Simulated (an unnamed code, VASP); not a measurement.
# One calculation of Al2O3, two programs

```
CELL_PARAMETERS angstrom
2.38025 1.37424 4.33187
-2.38025 1.37424 4.33187
0.00000 -2.74848 4.33187
ATOMIC_POSITIONS crystal
Al 0.35204 0.35204 0.35204
Al 0.14796 0.14796 0.14796
Al 0.64796 0.64796 0.64796
Al 0.85204 0.85204 0.85204
O 0.55564 0.94436 0.25000
O 0.25000 0.55564 0.94436
O 0.94436 0.25000 0.55564
O 0.44436 0.05564 0.75000
O 0.75000 0.44436 0.05564
O 0.05564 0.75000 0.44436
```

Alike in both runs: functional LDA; k mesh 5 × 5 × 5; no spin polarisation.

The unnamed code relaxed the structure, and its values are those at the end. VASP's run is a single point on that final structure, the one shown.

|  | VASP | unnamed code |
| --- | --- | --- |
| version | VASP 6.6.1 | unnamed code |
| potentials or method | VASP PAW LDA potentials, release 64 (Al, O) | scalar-relativistic, plane waves, PAW |
| plane-wave cutoff (eV) | 520 | 420 |
| occupations | gaussian, width 0.01 eV | fixed |
| valence electrons in the cell | 48 | 48 |

The unnamed code gave:

- pressure (GPa): -5.2
- rms of the force components (eV/Å): 0.000

Question: Estimate VASP's values.

Answer: Pressure (GPa): -4.5; rms of the force components (eV/Å): 0.006.

LDA's correlation is that of Perdew and Zunger in VASP and of Perdew and Wang (1992) in the unnamed code. The unnamed code's warnings: stress scf threshold loose.

Time and hardware:

|  | unnamed code | VASP |
| --- | --- | --- |
| wall time | 3 s | not given |
| run on | 2 threads | 1 core |
| processor | Intel Xeon at 2.3 GHz | Intel Xeon Platinum 8259CL (Skylake/Cascade Lake) |
| launch command | `dft run input.yaml --threads 2 --pin off --max-ram 8192MiB --backend cpu --events-out ev --progress --plain --runs-dir out` | `mpirun -np 1 vasp_std > vasp.out` |

Each run was timed once on a host shared with other jobs, which can slow it. The unnamed code's time covers its whole relaxation, of 5 steps. The unnamed code was a development build.
